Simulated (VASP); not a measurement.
Here is a VASP 6.6.1 calculation.

The input INCAR:

```
SYSTEM = LiTaO3
PREC = Accurate
ENCUT = 750
EDIFF = 1E-6
ISMEAR = 1
SIGMA = 0.05
LREAL = .False.
LASPH = .True.
NELM = 120
ALGO = Normal
ISIF = 2
LWAVE = .False.
LCHARG = .False.
GGA = PS
NBANDS = 43
GGA_COMPAT = .False.
```

File KPOINTS:

```
Automatic mesh
0
Gamma
  6 6 6
  0 0 0
```

File POSCAR:

```
LiTaO3
1.0
    2.5770000000      1.4878316400      4.5943333300
   -2.5770000000      1.4878316400      4.5943333300
    0.0000000000     -2.9756632900      4.5943333300
Li Ta O
2 2 6
Direct
    0.2808000005      0.2808000005      0.2807999996
    0.7808000014      0.7808000014      0.7807999988
    0.0009000000      0.0009000000      0.0009000000
    0.5009000009      0.5009000009      0.5008999992
    0.1192700008      0.3637000008      0.7264299986
    0.7264300001      0.1192700001      0.3636999999
    0.3637000006      0.7264300006      0.1192699990
    0.2264300015      0.8637000015      0.6192699982
    0.8637000006      0.6192700006      0.2264300001
    0.6192700010      0.2264300010      0.8636999992
```

Potentials or basis: VASP PAW PBE potentials, release 64 (Li_sv, Ta_pv, O).

Run with:

```console
$ cat potpaw_PBE.64/Li_sv/POTCAR potpaw_PBE.64/Ta_pv/POTCAR potpaw_PBE.64/O/POTCAR > POTCAR
$ mpirun -np 1 vasp_std > vasp.out
```

**Question.** Predict the pressure.

**Answer.** 0.2 GPa.

**Question.** Predict the band gap on the k mesh.

**Answer.** 3.80 eV (least direct gap 3.82 eV).

Forces in eV/Å, atoms in the order of the input:
```
Li   0.000  0.000  0.059
Li   0.000  0.000  0.059
Ta   0.000  0.000 -0.264
Ta   0.000  0.000 -0.264
O   -0.060  0.099  0.068
O   -0.056 -0.101  0.068
O    0.116  0.002  0.068
O   -0.116  0.002  0.068
O    0.060  0.099  0.068
O    0.056 -0.101  0.068
```

Caveat: the PAW data sets were made with another functional, which shifts forces and pressure a little; spin-orbit coupling is left out, which moves the levels of the heavy elements. A k mesh can miss the band edges.

Cost: the PBEsol single point behind this (10 atoms in its input) needed 9.7 min (wall time) on one MPI rank of AMD EPYC 9755. The host was shared with other jobs, which can slow a run.
